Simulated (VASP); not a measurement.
**W: single point with PBE**

Crystal: W.

```xyz
1
Lattice="0.0000 2.0190 2.0190 2.0190 0.0000 2.0190 2.0190 2.0190 0.0000" Properties=species:S:1:pos:R:3 pbc="T T T"
W     0.0000    0.0000    0.0000
```

This isn't the form of W at room conditions, which is bcc.

- Program: VASP 6.6.1
- Task: single point
- Functional: PBE
- Potentials or basis: VASP PAW PBE potentials, release 64 (W_sv)
- Cutoff: 500 eV
- k mesh: 17 × 17 × 17
- Occupations: fermi-dirac, width 0.08 eV
- Spin: no spin polarisation

* Pressure: 0.5 GPa
* Band gap on the k mesh: zero (bands 7 and 8 overlap by 3.42 eV)

Levels at points of the mesh, in eV from the Fermi level:
```csv
k point,band 4,band 5,band 6,band 7,band 8,band 9,band 10,band 11
"(0.00, 0.00, 0.00)",-37.32,-8.98,-0.56,-0.56,-0.56,2.55,2.55,12.78
```

It took 14 s on 1 thread of Intel Xeon 8481C, on a shared host, peak memory 0.16 GiB.

Caveat: spin-orbit coupling is left out, which moves the levels of the heavy elements.
